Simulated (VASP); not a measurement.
Set up this calculation in VASP 6.6.1, as the native input.

| Quantity | Value |
| --- | --- |
| Task | single point |
| Functional | PBE |
| Potentials or basis | VASP PAW PBE potentials, release 64 (Co, O) |
| Cutoff | 520 eV |
| k mesh | 12 × 12 × 12 |
| Occupations | gaussian, width 0.02 eV |
| Spin | no spin polarisation |
| Hubbard terms | Co d U = 3.32 eV |
| Dipole correction | no |
| Further INCAR settings | ALGO = Normal; EDIFF = 1e-07; NBANDS = 14 |

The structure of CoO lies in POSCAR:

```
CoO
1.0
    1.5252806262      0.8806211801      2.4720348897
   -1.5252806262      0.8806211801      2.4720348897
    0.0000000000     -1.7612423603      2.4720348897
Co O
1 1
Direct
    0.0000000000      0.0000000000      0.0000000000
    0.5000000000      0.5000000000      0.5000000000
```

These files were run (other wordings do the same):

INCAR

```
SYSTEM = CoO
ALGO     = Normal         ! electronic algorithm
EDIFF    = 1E-7           ! SCF threshold, eV
ENCUT    = 520            ! plane-wave cutoff, eV
GGA      = PE             ! functional
ISIF     = 2              ! what is computed and relaxed
ISMEAR   = 0              ! smearing method
LASPH    = .True.         ! aspherical terms in the spheres
LCHARG   = .True.         ! write CHGCAR
LDAU     = .True.         ! DFT+U
LDAUJ    = 0 0          
LDAUL    = 2 -1           ! shell
LDAUPRINT= 1            
LDAUTYPE = 2            
LDAUU    = 3.32 0         ! U, eV
LELF     = .True.         ! ELF
LMAXMIX  = 4              ! l up to which the mixer works
LREAL    = .False.        ! projectors in reciprocal space
LVHAR    = .True.       
LWAVE    = .False.        ! write WAVECAR
NBANDS   = 14             ! bands
NELM     = 150            ! most SCF steps
PREC     = Accurate       ! precision mode
SIGMA    = 0.02           ! smearing width, eV
```

KPOINTS

```
k-points
0
Gamma
  12 12 12
  0 0 0
```

Potentials or basis: VASP PAW PBE potentials, release 64 (Co, O).

The run is started by

```sh
$ cat potpaw_PBE.64/Co/POTCAR potpaw_PBE.64/O/POTCAR > POTCAR
$ mpirun -np 1 vasp_std > vasp.out
```

Results of the run:

```json
{
 "Pressure": "-23.3 GPa",
 "Band gap on the k mesh": "zero (an odd number of electrons rules out a gap without spin polarisation)"
}
```

Caveat: the cell stands under tension; an odd number of electrons without spin polarisation forces a metal; a magnetic or distorted state may lie lower; the run has no spin polarisation; U without spin polarisation on a metal has little footing.

It took 110 s on 1 thread of Intel Xeon 8259CL, with other jobs on the host, peak memory 0.18 GiB.
